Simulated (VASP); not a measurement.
Write the native input for VASP 6.6.1 that does the following.

- Task: single point
- Functional: PBE
- Potentials or basis: VASP PAW PBE potentials, release 64 (Sc_sv, Li_sv)
- Cutoff: 750 eV
- k mesh: 11 × 11 × 11
- Occupations: fermi-dirac, width 0.1 eV
- Spin: no spin polarisation
- Dipole correction: no
- Further INCAR settings: ALGO = Normal; EDIFF = 1e-06; NBANDS = 14

The structure of LiSc lies in POSCAR:

```
LiSc
1.0
    0.0000000000      2.5502910000      2.5502910000
    2.5502910000      0.0000000000      2.5502910000
    2.5502910000      2.5502910000      0.0000000000
Sc Li
1 1
Direct
    0.0000000000      0.0000000000      0.0000000000
    0.5000000000      0.5000000000      0.5000000000
```

One way to write it, as run:

INCAR

```
SYSTEM = LiSc
PREC = Accurate
ENCUT = 750
EDIFF = 1E-6
ISMEAR = -1
SIGMA = 0.1
LREAL = .False.
LASPH = .True.
NELM = 120
ALGO = Normal
ISIF = 2
LWAVE = .False.
LCHARG = .False.
GGA = PE
NBANDS = 14
GGA_COMPAT = .False.
```

KPOINTS

```
Automatic mesh
0
Gamma
  11 11 11
  0 0 0
```

Potentials or basis: VASP PAW PBE potentials, release 64 (Sc_sv, Li_sv).

Command:

```console
$ cat potpaw_PBE.64/Sc_sv/POTCAR potpaw_PBE.64/Li_sv/POTCAR > POTCAR
$ mpirun -np 1 vasp_std > vasp.out
```

It gave:

| Property | Result |
| --- | --- |
| Pressure | 15.7 GPa |
| Band gap on the k mesh | zero (bands 7 and 8 overlap by 1.78 eV) |

Caveat: the cell stands under pressure.

Run time: 25 s on 1 thread of Intel Xeon 8481C, with other jobs on the host, peak memory 0.2 GiB.
